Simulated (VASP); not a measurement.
# Nb (Pnma) in VASP: relaxation of cell and atoms with PBE

Aim: the relaxation of cell and atoms of Nb with PBE.

All numbers are computed with VASP 6.6.1; they aren't measurements. Logs are shortened: lines on timing, memory, paths and dates and some standing lists are left out, and cuts for length are marked.

## Step 1: The cell of the first run

The structure is orthorhombic, space group Pnma (No. 62). The conventional cell has a = 4.095 Å, b = 6.788 Å, c = 3.053 Å, α = 90.00°, β = 90.00°, γ = 90.00°. Nb (site symmetry m) has 2 Nb at 2.16 Å within 2.9 Å.

## Step 2: Relaxation of cell and atoms, PBE

The input, INCAR:

```
SYSTEM = Nb
PREC = Accurate
ENCUT = 590
EDIFF = 1E-7
ISMEAR = 0
SIGMA = 0.1
LREAL = .FALSE.
LASPH = .TRUE.
NELM = 120
ALGO = Normal
ISIF = 3
LWAVE = .FALSE.
LCHARG = .FALSE.
GGA = PE
IBRION = 2
NSW = 90
EDIFFG = -0.04
GGA_COMPAT = .FALSE.
NELMIN = 4
KPAR = 8
```

The input, KPOINTS:

```
regular mesh
0
G
  4 4 6
  0 0 0
```

The input, POSCAR:

```
Nb
1.0
    4.0945540458      0.0000000000      0.0000000000
    0.0000000000      6.7880446416      0.0000000000
    0.0000000000      0.0000000000      3.0530250319
Nb
4
Direct
    0.0205000000      0.2500000000      0.6348000000
    0.9795000000      0.7500000000      0.3652000000
    0.4795000000      0.7500000000      0.1348000000
    0.5205000000      0.2500000000      0.8652000000
```

Potentials or basis: VASP PAW PBE potentials, release 64 (Nb_sv).

On the command line:

```console
> cat potpaw_PBE.64/Nb_sv/POTCAR > POTCAR
> mpirun -np 8 vasp_std > vasp.out
```

OUTCAR:

```text
SYSTEM = Nb
   PREC = Accurate
   ENCUT = 590
   EDIFF = 1E-7
   ISMEAR = 0
   LREAL = .FALSE.
   LASPH = .TRUE.
   NELM = 120
   ISIF = 3
   GGA = PE
   IBRION = 2
   NSW = 90
   EDIFFG = -0.04
   NELMIN = 4

 ion  position               nearest neighbor table
   1  0.020  0.250  0.635-   4 2.16   4 2.16
   2  0.980  0.750  0.365-   3 2.16   3 2.16
   3  0.480  0.750  0.135-   2 2.16   2 2.16
   4  0.520  0.250  0.865-   1 2.16   1 2.16

  LATTYP: Found a simple orthorhombic cell.
 ALAT       =     3.0530250319
 B/A-ratio  =     1.3411465687
 C/A-ratio  =     2.2233832251

  Lattice vectors:

 A1 = (   0.0000000000,   0.0000000000,   3.0530250319)
 A2 = (   4.0945540458,   0.0000000000,   0.0000000000)
 A3 = (   0.0000000000,   6.7880446416,   0.0000000000)

Analysis of symmetry for initial positions (statically):
=====================================================================
 Subroutine PRICEL returns:
 Original cell was already a primitive cell.

 Routine SETGRP: Setting up the symmetry group for a
 simple orthorhombic supercell.

 Subroutine GETGRP returns: Found  8 space group operations
 (whereof  2 operations were pure point group operations)
 out of a pool of  8 trial point group operations.

The static configuration has the point symmetry S_2 .
 The point group associated with its full space group is D_2h.

Analysis of symmetry for dynamics (positions and initial velocities):
=====================================================================
 Subroutine PRICEL returns:
 Original cell was already a primitive cell.

 Routine SETGRP: Setting up the symmetry group for a
 simple orthorhombic supercell.

 Subroutine GETGRP returns: Found  8 space group operations
 (whereof  2 operations were pure point group operations)
 out of a pool of  8 trial point group operations.

The dynamic configuration has the point symmetry S_2 .
 The point group associated with its full space group is D_2h.

 Subroutine INISYM returns: Found  8 space group operations
 (whereof  2 operations are pure point group operations),
 and found     1 'primitive' translations

----------------------------------------------------------------------------------------

                                     Primitive cell

  volume of cell :      84.8558

  direct lattice vectors                    reciprocal lattice vectors
     4.094554046  0.000000000  0.000000000     0.244226841  0.000000000  0.000000000
     0.000000000  6.788044642  0.000000000     0.000000000  0.147317829  0.000000000
     0.000000000  0.000000000  3.053025032     0.000000000  0.000000000  0.327543990

  length of vectors
     4.094554046  6.788044642  3.053025032     0.244226841  0.147317829  0.327543990

  position of ions in fractional coordinates (direct lattice)
     0.020500000  0.250000000  0.634800000
     0.979500000  0.750000000  0.365200000
     0.479500000  0.750000000  0.134800000
     0.520500000  0.250000000  0.865200000

  ion indices of the primitive-cell ions
   primitive index   ion index
                 1           1
                 2           2
                 3           3
                 4           4

----------------------------------------------------------------------------------------

 KPOINTS: regular mesh

Automatic generation of k-mesh.
 Grid dimensions read from file:
 generate k-points for:    4    4    6

 Generating k-lattice:

  Cartesian coordinates                     Fractional coordinates (reciprocal lattice)
     0.061056710  0.000000000  0.000000000     0.250000000  0.000000000  0.000000000
     0.000000000  0.036829457  0.000000000     0.000000000  0.250000000  0.000000000
     0.000000000  0.000000000  0.054590665     0.000000000  0.000000000  0.166666667

  Length of vectors
     0.061056710  0.036829457  0.054590665

  Shift w.r.t. Gamma in fractional coordinates (k-lattice)
     0.000000000  0.000000000  0.000000000

 Subroutine IBZKPT returns following result:
 ===========================================

 Found     36 irreducible k-points:

 Following reciprocal coordinates:
            Coordinates               Weight
  0.000000  0.000000  0.000000      1.000000
  0.250000  0.000000  0.000000      2.000000
  0.500000  0.000000  0.000000      1.000000
  0.000000  0.250000  0.000000      2.000000
  0.250000  0.250000  0.000000      4.000000
  0.500000  0.250000  0.000000      2.000000
[... 16 lines left out ...]
  0.250000  0.250000  0.333333      8.000000
  0.500000  0.250000  0.333333      4.000000
 [... further k-points ...]
   k-points           NKPTS =     36   k-points in BZ     NKDIM =     36   number of bands    NBANDS=     31
   number of dos      NEDOS =    301   number of ions     NIONS =      4
   total plane-waves  NPLWV =  41472
   dimension x,y,z NGX =    32 NGY =   54 NGZ =   24
   dimension x,y,z NGXF=    64 NGYF=  108 NGZF=   48
   ions per type =               4
   NGX,Y,Z   is equivalent  to a cutoff of  12.99, 13.23, 13.07 a.u.
   NGXF,Y,Z  is equivalent  to a cutoff of  25.99, 26.45, 26.14 a.u.
 SYSTEM =  Nb
   PREC   = accura    normal or accurate (medium, high low for compatibility)
   ISTART =      0    job   : 0-new  1-cont  2-samecut
   ICHARG =      2    charge: 1-file 2-atom 10-const
   ISPIN  =      1    spin polarized calculation?
   LNONCOLLINEAR =      F non collinear calculations
   LSORBIT =      F    spin-orbit coupling
   LASPH  =      T    aspherical Exc in radial PAW
   ENCUT  =  590.0 eV  43.36 Ry    6.59 a.u.   8.11 13.44  6.05*2*pi/ulx,y,z
   NELM   =    120;   NELMIN=  4; NELMDL= -5     # of ELM steps
   EDIFF  = 0.1E-06   stopping-criterion for ELM
   LREAL  =      F    real-space projection
   EDIFFG = -.4E-01   stopping-criterion for IOM
   NSW    =     90    number of steps for IOM
   IBRION =      2    ionic relax: 0-MD 1-quasi-New 2-CG
   NFREE  =      1    steps in history (QN), initial steepest desc. (CG)
   ISIF   =      3    stress and relaxation
   ISYM   =      2    0-nonsym 1-usesym 2-fastsym
   POTIM  = 0.5000    time-step for ionic-motion
   TEBEG  =    0.0;   TEEND  =   0.0 temperature during run
   PSTRESS=    0.0 pullay stress
   NELECT =      52.0000    total number of electrons
   NUPDOWN=      -1.0000    fix difference up-down
   EMIN   =  10.00;   EMAX   =-10.00  energy-range for DOS
   EFERMI =   0.00;   METHOD = LEGACY
   ISMEAR =     0;   SIGMA  =   0.10  broadening in eV -4-tet -1-fermi 0-gaus
   EFERMI_NEDOS =   21; number of points for ismear=-14 and -15
   IALGO  =     38    algorithm
   IMIX   =      4    mixing-type and parameters
     AMIX     =   0.40;   BMIX     =  1.00
     AMIX_MAG =   1.60;   BMIX_MAG =  1.00
  volume/ion in A,a.u.               =      21.21       143.16
  Fermi-wavevector in a.u.,A,eV,Ry     =   1.390535  2.627731 26.308072  1.933589
  Thomas-Fermi vector in A             =   2.514461
   LORBIT       =      0    0 simple, 1 ext, 2 COOP (PROOUT), +10 PAW based schemes
   GGA     = PE    functional components
   LHFCALC =     F    Hartree Fock is set to
   AEXX    =    0.0000 exact exchange contribution
   IVDW    =     0    specifies the selected vdW correction
   LEPSILON=     F    determine dielectric tensor
   LRPA    =     F    only Hartree local field effects (RPA)
 conjugate gradient relaxation of ions
 non-spin polarized calculation
 Gauss-broadening in eV      SIGMA  =   0.10
  energy-cutoff  :      590.00
  volume of cell :       84.86
 maximum number of plane-waves:      2780
   NGX = 17   NGY = 27   NGZ = 13

--------------------------------------- Ionic step        1  -------------------------------------------

 number of electron      52.0000005 magnetization

 Free energy of the ion-electron system (eV)
  ---------------------------------------------------
  ext. energy  EPLUGINS =         0.00000000
  ---------------------------------------------------
  free energy    TOTEN  =       -33.13641103 eV

  energy without entropy =      -33.12034613  energy(sigma->0) =      -33.12837858

------------------------ aborting loop because EDIFF is reached ----------------------------------------

  FORCE on cell =-STRESS in cart. coord.  units (eV):
  Direction    XX          YY          ZZ          XY          YZ          ZX
  --------------------------------------------------------------------------------------
  -------------------------------------------------------------------------------------
  Total       39.3084142     -9.6473837     -1.3911503      0.0000000      0.0000000      0.0000000
  in kB      742.1888799   -182.1538998    -26.2665465      0.0000000      0.0000000      0.0000000
  external PRESSURE =     177.9228112 kB  Pullay stress =       0.0000000 kB
[... 61 lines left out ...]
  energy  without entropy=      -35.0685601616  energy(sigma->0) =      -35.08929462

--------------------------------------- Ionic step        3  -------------------------------------------

 number of electron      52.0000009 magnetization

 E-fermi :   7.7097     XC(G=0): -10.8853

 val. band max:        7.7048524624   @ k =   0.0000   0.2500   0.1667
 cond. band min:       7.7164623930   @ k =   0.0000   0.0000   0.1667
 fundamental gap:      0.0116099307
 Fermi energy:         7.7096602333

 k-point     1 :       0.0000    0.0000    0.0000
  band No.  band energies     occupation
      1     -47.2937      2.00000
      2     -47.2728      2.00000
      3     -47.0339      2.00000
      4     -47.0152      2.00000
      5     -23.9906      2.00000
      6     -23.9565      2.00000
[... 838 lines left out ...]
  FREE ENERGIE OF THE ION-ELECTRON SYSTEM (eV)
  ---------------------------------------------------
  free  energy   TOTEN  =       -36.3311568867 eV

  energy  without entropy=      -36.3074937298  energy(sigma->0) =      -36.31932531

[... ionic steps 4 to 33 ...]

--------------------------------------- Ionic step       34  -------------------------------------------

 number of electron      52.0000009 magnetization

------------------------ aborting loop because EDIFF is reached ----------------------------------------

  FORCE on cell =-STRESS in cart. coord.  units (eV):
  Direction    XX          YY          ZZ          XY          YZ          ZX
  --------------------------------------------------------------------------------------
  -------------------------------------------------------------------------------------
  Total        0.1494400     -0.1944275     -0.1106951      0.0000000      0.0000000      0.0000000
  in kB        3.2629373     -4.2452130     -2.4169654      0.0000000      0.0000000      0.0000000
  external PRESSURE =      -1.1330804 kB  Pullay stress =       0.0000000 kB
[... 61 lines left out ...]
  energy  without entropy=      -40.4025893538  energy(sigma->0) =      -40.41065930

--------------------------------------- Ionic step       36  -------------------------------------------

 number of electron      52.0000010 magnetization

 Free energy of the ion-electron system (eV)
  ---------------------------------------------------
  ext. energy  EPLUGINS =         0.00000000
  ---------------------------------------------------
  free energy    TOTEN  =       -40.41894221 eV

  energy without entropy =      -40.40302277  energy(sigma->0) =      -40.41098249

 E-fermi :  11.0811     XC(G=0): -12.4034

 val. band max:       11.0339801880   @ k =   0.5000   0.2500   0.1667
 cond. band min:      11.0829055487   @ k =   0.0000   0.0000   0.1667
 fundamental gap:      0.0489253607
 Fermi energy:        11.0810823259

 k-point     1 :       0.0000    0.0000    0.0000
  band No.  band energies     occupation
      1     -43.4506      2.00000
      2     -43.2746      2.00000
      3     -43.1822      2.00000
      4     -43.1813      2.00000
      5     -20.0842      2.00000
      6     -20.0370      2.00000
[... 838 lines left out ...]
  FREE ENERGIE OF THE ION-ELECTRON SYSTEM (eV)
  ---------------------------------------------------
  free  energy   TOTEN  =       -40.4189422122 eV

  energy  without entropy=      -40.4030227687  energy(sigma->0) =      -40.41098249

 reached required accuracy - stopping structural energy minimisation
```

Wall time 6.6 min (8 MPI ranks of AMD EPYC 7R43 (Zen 3), shared host); peak memory 0.27 GiB.

Results:

```
Free energy                           : -40.4189 eV
Relaxed volume                        : 18.30 Å³/atom
Relaxed cell                          : a = 5.331 Å, b = 4.880 Å, c = 2.814 Å, α = 90.00°, β = 90.00°, γ = 90.00°
Space group after relaxing (to 0.1 Å) : Pnma (No. 62)
Energy gained by relaxing             : 1820.6 meV/atom
Ionic steps                           : 36
Pressure after relaxing               : 0.2 GPa
Largest force after relaxing          : 0.037 eV/Å
Band gap on the k mesh                : zero (bands 26 and 27 overlap by 1.26 eV)
```

Forces in eV/Å, atoms in the order of the input:
```
Nb  -0.029  0.000 -0.023
Nb   0.029  0.000  0.023
Nb   0.029  0.000 -0.023
Nb  -0.029  0.000  0.023
```

The path:
```
step  energy change (eV)  largest force (eV/Å)  pressure (GPa)  volume (Å³)
   1              0.0000                3.1867           17.79        84.86
   2             -1.9736                0.2370          -25.25       108.68
   3             -3.1947                0.3963          -17.28        97.28
   4             -5.2629                0.7433            8.65        72.62
   5             -5.3680                0.5572            1.48        75.87
   6             -5.3673                0.5361            0.70        76.29
   7             -5.4953                0.7199           -0.40        76.23
   8             -5.5298                0.8945           -0.60        76.09
   9             -5.6264                0.9060           -0.38        75.72
  10             -5.8603                0.8661            0.89        74.56
  11             -6.3675                1.2774            5.65        72.04
  12             -5.3663                1.0827           28.33        66.24
  13             -6.5590                1.0139           10.87        70.52
  14             -6.5610                0.5941           14.74        69.52
  15             -6.5812                0.8312           13.14        69.94
  16             -6.6292                0.7001           12.52        70.16
  17             -6.7181                0.3206           10.76        70.81
  18             -6.6425                0.6114            7.70        72.11
  19             -6.7289                0.2425            9.82        71.18
  20             -6.7856                0.2370            8.25        71.67
  21             -6.9163                0.2422            3.85        73.14
  22             -7.0186                0.3357           -3.67        76.10
  23             -7.0586                0.3300           -3.29        75.78
  24             -7.1531                0.3052           -1.87        74.79
  25             -7.2423                0.1645            2.12        72.65
  26             -7.2460                0.1405            3.60        71.90
  27             -7.2685                0.1056            0.28        73.16
  28             -7.2686                0.1073            0.42        73.10
  29             -7.2715                0.1063            0.14        73.23
  30             -7.2754                0.1037           -0.59        73.59
  31             -7.2774                0.0931            0.30        73.21
  32             -7.2774                0.0910            0.45        73.15
  33             -7.2796                0.0698            0.25        73.23
  34             -7.2814                0.0476           -0.11        73.38
  35             -7.2823                0.0403            0.10        73.28
  36             -7.2825                0.0368            0.22        73.21
```

Final structure:
```
CELL_PARAMETERS angstrom
5.33114 0.00000 0.00000
0.00000 4.88046 0.00000
0.00000 0.00000 2.81386
ATOMIC_POSITIONS crystal
Nb 0.13267 0.25000 0.64239
Nb 0.86733 0.75000 0.35761
Nb 0.36733 0.75000 0.14239
Nb 0.63267 0.25000 0.85761
```

Caveat: the k points lie up to 0.37 Å⁻¹ apart in the final cell, too coarse for converged energies and pressures of a metal; a cell axis changed by over 15 % at a fixed basis, so the end point is rough.

The gap in the log of VASP goes by the Fermi energy; the results here count the filled bands.